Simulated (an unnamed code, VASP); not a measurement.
One calculation of Sc2SiSe, two programs

The input INCAR:

```
PREC = Accurate ; ENCUT = 600
EDIFF = 1E-6 ; ISMEAR = 0
SIGMA = 0.1 ; LREAL = F
LASPH = T ; NELM = 80
ALGO = Normal ; ISIF = 3
LWAVE = F ; LCHARG = F
GGA = PE ; IBRION = 2
NSW = 90 ; EDIFFG = -0.04
```

The input KPOINTS:

```
regular mesh
0
Gamma
  6 6 6
```

The input POSCAR:

```
Sc2SiSe
1.0
    1.7525632400      1.0118428600      6.1838399600
   -1.7525632400      1.0118428600      6.1838399600
    0.0000000000     -2.0236857200      6.1838399600
Sc Si Se
2 1 1
Direct
    0.2326320000      0.2326320000      0.2326320000
    0.7673680000      0.7673680000      0.7673680000
    0.5000000000      0.5000000000      0.5000000000
    0.0000000000      0.0000000000      0.0000000000
```

Input for the unnamed code:

```yaml
crystal:
  lattice:
    - [1.75256324, 1.01184286, 6.18383996]
    - [-1.75256324, 1.01184286, 6.18383996]
    - [0.0, -2.02368572, 6.18383996]
  atoms:
    - { symbol: Sc, position: [0.232632, 0.232632, 0.232632] }
    - { symbol: Sc, position: [0.767368, 0.767368, 0.767368] }
    - { symbol: Si, position: [0.5, 0.5, 0.5] }
    - { symbol: Se, position: [0.0, 0.0, 0.0] }
basis:
  ecutwfc: 420
kpoints:
  mp_grid: { grid: [6, 6, 6] }
hamiltonian:
  xc: pbe
scf:
  occupations: { method: gaussian, width: 0.1 }
  lower_state_search: "off"
output:
  forces: true
  stress: true
  eigenvalues: true
relax:
  adjacent_minimum: "off"
  f_tol: 0.04
  max_steps: 70
  cell: { stress_tol: 0.4 }
```

Change from the starting cell: species swapped into the SrHfN2 type (R-3m, No. 166).

Alike in both runs: task relaxation of cell and atoms; functional PBE; k mesh 6 × 6 × 6; occupations gaussian, width 0.1 eV; no spin polarisation.

```csv
,VASP,unnamed code
version,VASP 6.6.1,unnamed code
potentials or method,"VASP PAW PBE potentials, release 64 (Sc_sv, Si, Se)","scalar-relativistic, plane waves, PAW"
plane-wave cutoff (eV),600,420
valence electrons in the cell,32,42
```

```tsv
	VASP	unnamed code	unnamed code less VASP
gap on the k mesh at the Fermi level, each at its own relaxed structure (eV)	none	none	-
relaxed volume (Å³/atom)	20.69	20.61	-0.079
relaxed length of the cell vector where the two differ most in proportion (Å)	6.813	6.816	+0.0030
```

A gap of «none» marks a metal or a gap that the smearing closes. VASP's potentials hold 32 valence electrons a cell and the unnamed code's 42, so a difference there can come from the potentials and not from the codes.

Noted on VASP's run: the volume moved by over 15 %.

Run times:

|  | unnamed code | VASP |
| --- | --- | --- |
| wall time | 27 s | not given |
| run on | 1 thread | 1 core |
| processor | Arm Neoverse V2 | Intel Xeon 6975P-C (Granite Rapids) |
| launch command | `dft run input.yaml --threads 1 --pin off --max-ram 2560MiB --backend cpu --events-out ev --progress --plain --runs-dir out` | `mpirun -np 1 vasp_std > vasp.out` |

Each run was timed once on a shared host, so it is rough. The unnamed code's time covers its whole relaxation, of 6 steps. The unnamed code was a development build.
